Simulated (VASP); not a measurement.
Set up this calculation in VASP 6.6.1, as the native input.

```
Task                   : single point
Functional             : PBE
Potentials or basis    : VASP PAW PBE potentials, release 64 (Li_sv, Ge_d, N)
Cutoff                 : 750 eV
k mesh                 : 2 × 2 × 4
Occupations            : gaussian, width 0.15 eV
Spin                   : no spin polarisation
Dipole correction      : no
Further INCAR settings : ALGO = Normal; EDIFF = 1e-06; NBANDS = 27
```

The structure of Li4GeN2 lies in POSCAR:

```
Li4GeN2
1.0
    5.5213832339      0.0000000000      0.0000000000
    0.0000000000      5.5213832339      0.0000000000
    0.0000000000      0.0000000000      2.5230134329
Li Ge N
4 1 2
Direct
    0.2909812003      0.2909812003      0.0000000000
    0.7090187997      0.2909812003      0.0000000000
    0.7090187997      0.7090187997      0.0000000000
    0.2909812003      0.7090187997      0.0000000000
    0.0000000000      0.0000000000      0.0000000000
    0.0000000000      0.5000000000      0.5000000000
    0.5000000000      0.0000000000      0.5000000000
```

The cell was generated, and may not be a known phase.

These files were run (other wordings do the same):

INCAR

```
PREC     = Accurate       # precision mode
ENCUT    = 750            # plane-wave cutoff, eV
EDIFF    = 1E-6           # SCF threshold, eV
ISMEAR   = 0              # smearing method
SIGMA    = 0.15           # smearing width, eV
LREAL    = False          # projectors in reciprocal space
LASPH    = True           # aspherical terms in the spheres
NELM     = 120            # most SCF steps
ALGO     = Normal         # electronic algorithm
ISIF     = 2              # what is computed and relaxed
LWAVE    = False          # write WAVECAR
LCHARG   = True           # write CHGCAR
GGA      = PE             # functional
LELF     = True           # ELF
LVHAR    = True         
NBANDS   = 27             # bands
GGA_COMPAT= False
```

KPOINTS

```
Automatic mesh
0
Gamma
  2 2 4
```

Potentials or basis: VASP PAW PBE potentials, release 64 (Li_sv, Ge_d, N).

The run is started by

```console
$ cat potpaw_PBE.64/Li_sv/POTCAR potpaw_PBE.64/Ge_d/POTCAR potpaw_PBE.64/N/POTCAR > POTCAR
$ mpirun -np 1 vasp_std > vasp.out
```

It gave:

```json
{
 "Pressure": "0.1 GPa",
 "Largest force": "0.040 eV/Å",
 "Band gap on the k mesh": "zero (bands 18 and 19 overlap by 2.46 eV)"
}
```

Caveat: the k points lie up to 0.62 Å⁻¹ apart, too coarse for converged energies and pressures of a metal.

Wall time 41 s on 1 thread of Intel Xeon 8481C, on a shared host, peak memory 0.25 GiB.
